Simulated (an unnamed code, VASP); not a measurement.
## Si2C3: VASP beside the unnamed code

The input INCAR:

```
SYSTEM = Si2C3
PREC = Accurate
ENCUT = 520
EDIFF = 1E-6
ISMEAR = 0
SIGMA = 0.1
LREAL = .False.
LASPH = .True.
NELM = 80
ALGO = Normal
ISIF = 2
LWAVE = .False.
LCHARG = .True.
GGA = PE
LELF = .True.
LVHAR = .True.
NBANDS = 18
```

The input KPOINTS:

```
Automatic mesh
0
Gamma
  6 6 6
  0 0 0
```

File POSCAR:

```
Si2C3
1.0
    4.2535698200     -1.9022542500      0.0000000000
    4.2535698200      1.9022542500      0.0000000000
   -4.2535698200      0.0000000000      4.2535698200
Si C
2 3
Direct
    0.2000000000      0.2000000000      0.6000000000
    0.8000000000      0.8000000000      0.4000000000
    0.0000000000      0.0000000000      0.0000000000
    0.4000000000      0.4000000000      0.2000000000
    0.6000000000      0.6000000000      0.8000000000
```

Input for the unnamed code:

```yaml
crystal:
  lattice:
    - [4.25356982, -1.90225425, 0.0]
    - [4.25356982, 1.90225425, 0.0]
    - [-4.25356982, 0.0, 4.25356982]
  atoms:
    - { symbol: Si, position: [0.2, 0.2, 0.6] }
    - { symbol: Si, position: [0.8, 0.8, 0.4] }
    - { symbol: C, position: [0.0, 0.0, 0.0] }
    - { symbol: C, position: [0.4, 0.4, 0.2] }
    - { symbol: C, position: [0.6, 0.6, 0.8] }
basis:
  ecutwfc: 420
kpoints:
  mp_grid: { grid: [6, 6, 6] }
hamiltonian:
  xc: pbe
scf:
  occupations: { method: gaussian, width: 0.1 }
  lower_state_search: "off"
output:
  forces: true
  stress: true
  eigenvalues: true
```

Alike in both runs: task single point; functional PBE; k mesh 6 × 6 × 6; occupations gaussian, width 0.1 eV; no spin polarisation.

```csv
,VASP,unnamed code
version,VASP 6.6.1,unnamed code
potentials or method,"VASP PAW PBE potentials, release 64 (Si, C)","scalar-relativistic, plane waves, PAW"
plane-wave cutoff (eV),520,420
valence electrons in the cell,20,20
```

VASP gave:

| Item | Value |
| --- | --- |
| gap on the k mesh at the Fermi level (eV) | none |
| pressure (GPa) | -23.2 |
| traceless stress, the component that is largest in VASP (GPa) | -3.03 |
| rms of the force components (eV/Å) | 0.260 |

Q: Estimate the unnamed code's values.

A: gap on the k mesh at the Fermi level (eV): none; pressure (GPa): -23.2; traceless stress, the component that is largest in VASP (GPa): -3.03; rms of the force components (eV/Å): 0.261.

Atom by atom the forces differ by 0.001 eV/Å (rms over components). A gap of «none» marks a metal or a gap that the smearing closes.

Time and hardware:

|  | VASP | unnamed code |
| --- | --- | --- |
| wall time | not given | 6.1 s |
| run on | 1 core | 1 thread |
| processor | Intel Xeon 6975P-C (Granite Rapids) | Intel Xeon at 2.7 GHz |
| launch command | `mpirun -np 1 vasp_std > vasp.out` | `dft run input.yaml --threads 1 --pin off --max-ram 2560MiB --backend cpu --events-out ev --progress --plain --runs-dir out` |

Each time is that of a single run on a host shared with other jobs, which can slow it. A time includes anything else that the run computed. The unnamed code was a development build. These times show the scale of the cost.
